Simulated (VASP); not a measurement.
# Mg16O17 (a cell with a defect) in VASP: single point with PBE

Aim: the single point of Mg16O17 (a cell with a defect) with PBE.

All numbers are computed with VASP 6.6.1; they aren't measurements. Logs are shortened: lines on timing, memory, paths and dates and some standing lists are left out, and cuts for length are marked.

## 1. The cell of the first run

The cell holds a defect, 33 atoms: a = 7.369 Å, b = 7.369 Å, c = 7.369 Å, α = 109.47°, β = 109.47°, γ = 109.47°.

## 2. Single point, PBE

INCAR reads:

```
PREC = Accurate
ENCUT = 520
EDIFF = 1E-6
ISMEAR = -1
SIGMA = 0.01
LREAL = Auto
LASPH = T
NELM = 120
ALGO = Normal
ISIF = 2
LWAVE = F
LCHARG = F
GGA = PE
NBANDS = 89
GGA_COMPAT = F
```

KPOINTS reads:

```
regular mesh
0
Gamma
  1 1 1
```

POSCAR reads:

```
Mg16O17
1.0
   -4.2543812300      4.2543812300      4.2543812300
    4.2543812300     -4.2543812300      4.2543812300
    4.2543812300      4.2543812300     -4.2543812300
Mg O
16 17
Direct
   -0.0094550437      0.0146346531      0.0151285613
   -0.0080214906      0.2496821751      0.7502074596
   -0.0064635084      0.4847594670      0.4852254094
   -0.0079483640      0.7496740754      0.2501764942
    0.2584609907      0.0146042654      0.7502115966
    0.2417537405      0.2489083294      0.4999433839
    0.2416518004      0.4992733888      0.2493331052
    0.2584984308      0.7497157519      0.0151893318
    0.4919989719     -0.0000301491      0.4996834658
    0.4920639491      0.2496758146      0.2502131897
    0.4920469730      0.4992308840      0.0005410868
    0.4920426027      0.7496445836      0.7502005891
    0.7425721822      0.0001684429      0.2510733283
    0.7424612649      0.2504532329      0.0006591609
    0.7256408718      0.4849624831      0.7502028561
    0.7256046218      0.7496849227      0.4852084704
   -0.0079420735     -0.0016228424      0.5014962391
   -0.0080210936      0.2496465108      0.2501234012
   -0.0078945872      0.5010355355     -0.0011196717
    0.0892850777      0.7496094902      0.7502168014
    0.2407589598     -0.0016553082      0.2475709327
    0.2407456004      0.2470692553     -0.0010940208
    0.2484246601      0.4904111547      0.7502081967
    0.2484013068      0.7496567060      0.4908346324
    0.5077560251      0.0090364652      0.0095464933
    0.4919607182      0.2498147481      0.7501923244
    0.4763227380      0.4904052474      0.4909924120
    0.4920730366      0.7497134538      0.2502560886
    0.7355267305      0.0089421624      0.7501873467
    0.7434328437      0.2523603337      0.5015183576
    0.7433462288      0.5009861086      0.2528008967
    0.7355744005      0.7496688891      0.0094375124
    0.8950088799      0.7497866101      0.7501814355
```

Potentials or basis: VASP PAW PBE potentials, release 64 (Mg, O).

Command:

```console
> cat potpaw_PBE.64/Mg/POTCAR potpaw_PBE.64/O/POTCAR > POTCAR
> mpirun -np 1 vasp_gam > vasp.out
```

OUTCAR:

```text
PREC = Accurate
   ENCUT = 520
   EDIFF = 1E-6
   ISMEAR = -1
   LREAL = Auto
   LASPH = T
   NELM = 120
   ISIF = 2
   GGA = PE

 ion  position               nearest neighbor table
   1  0.991  0.015  0.015-  33 1.93  18 1.99  22 2.13  21 2.13  32 2.19  29 2.19  20 2.74  14 2.91
                            13 2.91   7 2.92   6 2.92  12 3.00   2 3.01   4 3.01  10 3.02  15 3.19
   2  0.992  0.250  0.750-  29 2.12  23 2.12  19 2.13  30 2.13  22 2.13  17 2.13   7 3.00  13 3.00
                            14 3.01   9 3.01   6 3.01  11 3.01   1 3.01  16 3.01   8 3.01   3 3.01
   3  0.994  0.485  0.485-  20 1.93  18 1.99  30 2.13  31 2.13  24 2.19  23 2.19  33 2.74   7 2.91
                             6 2.91  14 2.92  13 2.92  12 3.00   4 3.01   2 3.01  10 3.02   5 3.19
   4  0.992  0.750  0.250-  24 2.12  32 2.12  21 2.13  19 2.13  17 2.13  31 2.13  14 3.00   6 3.00
                             9 3.01  13 3.01   7 3.01  11 3.01   3 3.01  15 3.01   1 3.01   5 3.01
   5  0.258  0.015  0.750-  20 1.94  26 1.99  22 2.13  17 2.13  25 2.19  24 2.19  33 2.74  14 2.91
                             9 2.91   6 2.92  11 2.92  12 3.00  10 3.01   4 3.01   2 3.02   3 3.19
   6  0.242  0.249  0.500-  27 2.06  23 2.06  26 2.13  18 2.13  17 2.13  21 2.14  15 2.91   3 2.91
                             5 2.92   1 2.92  13 3.00   9 3.00   4 3.00   2 3.01  10 3.01  11 3.01
   7  0.242  0.499  0.249-  24 2.07  27 2.07  28 2.13  18 2.13  22 2.13  19 2.13  16 2.91   3 2.91
                             8 2.92   1 2.92   2 3.00  11 3.00  14 3.00   4 3.01  10 3.01   9 3.01
   8  0.258  0.750  0.015-  20 1.93  28 1.99  21 2.13  19 2.13  23 2.19  25 2.19  33 2.74  11 2.91
                            13 2.91   9 2.92   7 2.92  12 3.00  10 3.01   2 3.01   4 3.02   5 3.19
   9  0.492  1.000  0.500-  24 2.06  29 2.06  28 2.13  26 2.13  21 2.13  30 2.14  16 2.91   5 2.91
                             8 2.92  15 2.92  10 3.00  13 3.00   6 3.00   4 3.01   2 3.01   7 3.01
  10  0.492  0.250  0.250-  25 2.12  27 2.12  30 2.13  21 2.13  31 2.13  22 2.13   9 3.00  11 3.00
                            14 3.01   7 3.01  13 3.01   6 3.01   8 3.01  15 3.01   5 3.01  16 3.01
  11  0.492  0.499  0.001-  32 2.06  23 2.07  26 2.13  28 2.13  31 2.13  22 2.13  15 2.91   8 2.91
                             5 2.92  16 2.92   7 3.00  14 3.00  10 3.00   4 3.01   2 3.01   6 3.01
  12  0.492  0.750  0.750-  27 2.14  32 2.14  29 2.14  23 2.14  24 2.14  25 2.14  15 3.00   1 3.00
                             3 3.00   8 3.00   5 3.00  16 3.00   6 3.01  11 3.01  14 3.01   9 3.01
  13  0.743  0.000  0.251-  32 2.07  25 2.07  18 2.13  28 2.13  17 2.13  30 2.13   1 2.91   8 2.91
                             3 2.92  16 2.92   2 3.00   6 3.00   9 3.00   4 3.01  10 3.01  14 3.01
  14  0.742  0.250  0.001-  25 2.06  29 2.06  18 2.13  26 2.13  31 2.13  19 2.14   1 2.91   5 2.91
                             3 2.92  15 2.92   7 3.00  11 3.00   4 3.00  10 3.01   2 3.01  13 3.01
  15  0.726  0.485  0.750-  33 1.93  26 1.99  19 2.13  30 2.13  27 2.19  32 2.19  20 2.74   6 2.91
                            11 2.91  14 2.92   9 2.92  12 3.00   4 3.01  10 3.01   2 3.02   1 3.19
  16  0.726  0.750  0.485-  33 1.93  28 1.99  31 2.13  17 2.13  29 2.19  27 2.19  20 2.74   9 2.91
                             7 2.91  13 2.92  11 2.92  12 3.00   2 3.01  10 3.01   4 3.02  15 3.19
  17  0.992  0.998  0.501-  16 2.13   4 2.13   5 2.13   2 2.13  13 2.13   6 2.13
  18  0.992  0.250  0.250-   1 1.99   3 1.99  14 2.13  13 2.13   7 2.13   6 2.13
  19  0.992  0.501  0.999-   2 2.13   8 2.13   4 2.13  15 2.13   7 2.13  14 2.14
  20  0.089  0.750  0.750-  33 1.43   8 1.93   3 1.93   5 1.94  15 2.74   1 2.74  16 2.74
  21  0.241  0.998  0.248-   8 2.13   4 2.13  10 2.13   1 2.13   9 2.13   6 2.14
  22  0.241  0.247  0.999-   1 2.13   5 2.13  10 2.13   2 2.13   7 2.13  11 2.13
  23  0.248  0.490  0.750-   6 2.06  11 2.07   2 2.12  12 2.14   8 2.19   3 2.19
  24  0.248  0.750  0.491-   9 2.06   7 2.07   4 2.12  12 2.14   3 2.19   5 2.19
  25  0.508  0.009  0.010-  14 2.06  13 2.07  10 2.12  12 2.14   5 2.19   8 2.19
  26  0.492  0.250  0.750-   5 1.99  15 1.99   6 2.13  11 2.13  14 2.13   9 2.13
  27  0.476  0.490  0.491-   6 2.06   7 2.07  10 2.12  12 2.14  15 2.19  16 2.19
  28  0.492  0.750  0.250-  16 1.99   8 1.99   9 2.13   7 2.13  13 2.13  11 2.13
  29  0.736  0.009  0.750-  14 2.06   9 2.06   2 2.12  12 2.14   1 2.19  16 2.19
  30  0.743  0.252  0.502-   2 2.13   3 2.13  10 2.13  15 2.13  13 2.13   9 2.14
  31  0.743  0.501  0.253-   3 2.13  16 2.13  10 2.13   4 2.13  14 2.13  11 2.13
  32  0.736  0.750  0.009-  11 2.06  13 2.07   4 2.12  12 2.14  15 2.19   1 2.19
  33  0.895  0.750  0.750-  20 1.43  15 1.93   1 1.93  16 1.93   5 2.74   3 2.74   8 2.74

  LATTYP: Found a body centered cubic cell.
 ALAT       =     8.5087624600

  Lattice vectors:

 A1 = (  -4.2543812300,   4.2543812300,   4.2543812300)
 A2 = (   4.2543812300,  -4.2543812300,   4.2543812300)
 A3 = (   4.2543812300,   4.2543812300,  -4.2543812300)

Analysis of symmetry for initial positions (statically):
=====================================================================
 Subroutine PRICEL returns:
 Original cell was already a primitive cell.

 Routine SETGRP: Setting up the symmetry group for a
 body centered cubic supercell.

 Subroutine GETGRP returns: Found  1 space group operations
 (whereof  1 operations were pure point group operations)
 out of a pool of 48 trial point group operations.

The static configuration has the point symmetry C_1 .

Analysis of symmetry for dynamics (positions and initial velocities):
=====================================================================
 Subroutine PRICEL returns:
 Original cell was already a primitive cell.

 Routine SETGRP: Setting up the symmetry group for a
 body centered cubic supercell.

 Subroutine GETGRP returns: Found  1 space group operations
 (whereof  1 operations were pure point group operations)
 out of a pool of 48 trial point group operations.

[... 99 lines left out ...]
 Generating k-lattice:

  Cartesian coordinates                     Fractional coordinates (reciprocal lattice)
     0.000000000  0.117525904  0.117525904     1.000000000  0.000000000  0.000000000
     0.117525904  0.000000000  0.117525904     0.000000000  1.000000000  0.000000000
     0.117525904  0.117525904  0.000000000     0.000000000  0.000000000  1.000000000

  Length of vectors
     0.166206727  0.166206727  0.166206727

  Shift w.r.t. Gamma in fractional coordinates (k-lattice)
     0.000000000  0.000000000  0.000000000

 Subroutine IBZKPT returns following result:
 ===========================================

 Found      1 irreducible k-points:

 Following reciprocal coordinates:
            Coordinates               Weight
  0.000000  0.000000  0.000000      1.000000
   k-points           NKPTS =      1   k-points in BZ     NKDIM =      1   number of bands    NBANDS=     89
   number of dos      NEDOS =    301   number of ions     NIONS =     33
   total plane-waves  NPLWV = 175616
   dimension x,y,z NGX =    56 NGY =   56 NGZ =   56
   dimension x,y,z NGXF=   112 NGYF=  112 NGZF=  112
   ions per type =              16  17
   NGX,Y,Z   is equivalent  to a cutoff of  12.63, 12.63, 12.63 a.u.
   NGXF,Y,Z  is equivalent  to a cutoff of  25.27, 25.27, 25.27 a.u.
 SYSTEM =  unknown system
   PREC   = accura    normal or accurate (medium, high low for compatibility)
   ISTART =      0    job   : 0-new  1-cont  2-samecut
   ICHARG =      2    charge: 1-file 2-atom 10-const
   ISPIN  =      1    spin polarized calculation?
   LNONCOLLINEAR =      F non collinear calculations
   LSORBIT =      F    spin-orbit coupling
   LASPH  =      T    aspherical Exc in radial PAW
   ENCUT  =  520.0 eV  38.22 Ry    6.18 a.u.  13.70 13.70 13.70*2*pi/ulx,y,z
   NELM   =    120;   NELMIN=  2; NELMDL= -5     # of ELM steps
   EDIFF  = 0.1E-05   stopping-criterion for ELM
   LREAL  =      T    real-space projection
   EDIFFG = 0.1E-04   stopping-criterion for IOM
   NSW    =      0    number of steps for IOM
   IBRION =     -1    ionic relax: 0-MD 1-quasi-New 2-CG
   NFREE  =      0    steps in history (QN), initial steepest desc. (CG)
   ISIF   =      2    stress and relaxation
   ISYM   =      2    0-nonsym 1-usesym 2-fastsym
   POTIM  = 0.5000    time-step for ionic-motion
   TEBEG  =    0.0;   TEEND  =   0.0 temperature during run
   PSTRESS=    0.0 pullay stress
   NELECT =     134.0000    total number of electrons
   NUPDOWN=      -1.0000    fix difference up-down
   EMIN   =  10.00;   EMAX   =-10.00  energy-range for DOS
   EFERMI =   0.00;   METHOD = LEGACY
   ISMEAR =    -1;   SIGMA  =   0.01  broadening in eV -4-tet -1-fermi 0-gaus
   EFERMI_NEDOS =   21; number of points for ismear=-14 and -15
   IALGO  =     38    algorithm
   IMIX   =      4    mixing-type and parameters
     AMIX     =   0.40;   BMIX     =  1.00
     AMIX_MAG =   1.60;   BMIX_MAG =  1.00
  volume/ion in A,a.u.               =       9.33        62.99
  Fermi-wavevector in a.u.,A,eV,Ry     =   1.240471  2.344151 20.936222  1.538769
  Thomas-Fermi vector in A             =   2.374910
   LORBIT       =      0    0 simple, 1 ext, 2 COOP (PROOUT), +10 PAW based schemes
   GGA     = PE    functional components
   LHFCALC =     F    Hartree Fock is set to
   AEXX    =    0.0000 exact exchange contribution
   IVDW    =     0    specifies the selected vdW correction
   LEPSILON=     F    determine dielectric tensor
   LRPA    =     F    only Hartree local field effects (RPA)
 non-spin polarized calculation
  energy-cutoff  :      520.00
  volume of cell :      308.01
 maximum number of plane-waves:      4196
 NGX is ok and might be reduce to    54

 number of electron     134.0000031 magnetization

 Free energy of the ion-electron system (eV)
  ---------------------------------------------------
  ext. energy  EPLUGINS =         0.00000000
  ---------------------------------------------------
  free energy    TOTEN  =      -192.62926701 eV

  energy without entropy =     -192.62926701  energy(sigma->0) =     -192.62926701

 E-fermi :   3.6617     XC(G=0): -11.0512

 val. band max:        3.3950686124   @ k =   0.0000   0.0000   0.0000
 cond. band min:       7.8449008310   @ k =   0.0000   0.0000   0.0000
 fundamental gap:      4.4498322186
 Fermi energy:         3.6616766835

 k-point     1 :       0.0000    0.0000    0.0000
  band No.  band energies     occupation
      1     -18.1104      2.00000
      2     -13.9465      2.00000
      3     -13.2379      2.00000
      4     -13.2358      2.00000
      5     -12.8534      2.00000
      6     -12.8239      2.00000
[... 71 lines left out ...]
     78      12.4693      0.00000
     79      12.4803      0.00000
 [bands above 79 left out]

------------------------ aborting loop because EDIFF is reached ----------------------------------------

  FORCE on cell =-STRESS in cart. coord.  units (eV):
  Direction    XX          YY          ZZ          XY          YZ          ZX
  --------------------------------------------------------------------------------------
  -------------------------------------------------------------------------------------
  Total       11.5446429     11.5478368     11.5282255     -3.2823680      3.2886684     -3.2872386
  in kB       60.0512265     60.0678404     59.9658290    -17.0737397     17.1065119    -17.0990746
  external PRESSURE =      60.0282987 kB  Pullay stress =       0.0000000 kB

 VOLUME and BASIS-vectors are now :
 -----------------------------------------------------------------------------
  energy-cutoff  :      520.00
  volume of cell :      308.01
      direct lattice vectors                 reciprocal lattice vectors
    -4.254381230  4.254381230  4.254381230     0.000000000  0.117525904  0.117525904
     4.254381230 -4.254381230  4.254381230     0.117525904  0.000000000  0.117525904
     4.254381230  4.254381230 -4.254381230     0.117525904  0.117525904  0.000000000

 POSITION                                       TOTAL-FORCE (eV/Angst)
 -----------------------------------------------------------------------------------
     -4.08753      4.21626      4.21205        -0.004197     -0.005480     -0.007999
      0.03366      6.34968      2.09083        -0.000183     -0.000665      0.004344
     -0.10020      4.22887      4.22490         0.000871      0.010960      0.007764
      0.03318      2.09551      6.34562        -0.000243     -0.000321     -0.000121
      2.15423      4.22915     -2.02996        -0.009632      0.009144     -0.002368
      2.15739      2.09651     -0.03949         0.000172     -0.009089      0.000634
[... 25 lines left out ...]
      0.10011     -0.01981      6.27864         0.000022      0.007078      0.004039
      2.57373      3.80939      3.80603         0.152464     -0.153422     -0.145565
 -----------------------------------------------------------------------------------
    total drift:                               -0.002985      0.003310      0.008364

  FREE ENERGIE OF THE ION-ELECTRON SYSTEM (eV)
  ---------------------------------------------------
  free  energy   TOTEN  =      -192.6292670055 eV

  energy  without entropy=     -192.6292670055  energy(sigma->0) =     -192.62926701
```

Run time: 77 s. Hardware: 1 thread of Intel Xeon 8481C, shared host; peak memory 0.39 GiB.

What came out:

| Item | Value |
| --- | --- |
| Free energy | -192.6293 eV |
| Pressure | 6.0 GPa |
| Largest force | 0.261 eV/Å |
| Band gap on the k mesh | 4.45 eV |

Forces in eV/Å, atoms in the order of the input:
```
Mg  -0.004 -0.005 -0.008
Mg   0.000 -0.001  0.004
Mg   0.001  0.011  0.008
Mg   0.000  0.000  0.000
Mg  -0.010  0.009 -0.002
Mg   0.000 -0.009  0.001
Mg   0.004  0.004 -0.003
Mg  -0.012 -0.001  0.009
Mg   0.011  0.003  0.002
Mg   0.001  0.000  0.000
Mg   0.004 -0.003  0.000
Mg   0.004 -0.005 -0.001
Mg  -0.002 -0.006 -0.004
Mg  -0.001 -0.009  0.003
Mg   0.001 -0.002 -0.009
Mg   0.008  0.008 -0.009
O    0.002 -0.004  0.001
O    0.001  0.006  0.003
O    0.003  0.002 -0.009
O   -0.141  0.138  0.151
O    0.007  0.002  0.000
O    0.004 -0.002  0.003
O   -0.003  0.003 -0.003
O   -0.001  0.000  0.002
O    0.000  0.003  0.000
O   -0.009  0.010 -0.001
O   -0.007  0.000  0.007
O   -0.004 -0.002  0.001
O   -0.004  0.004  0.006
O   -0.003 -0.003 -0.008
O   -0.003 -0.005  0.000
O    0.000  0.007  0.004
O    0.152 -0.153 -0.146
```

Caveat: the k points lie up to 1.04 Å⁻¹ apart.
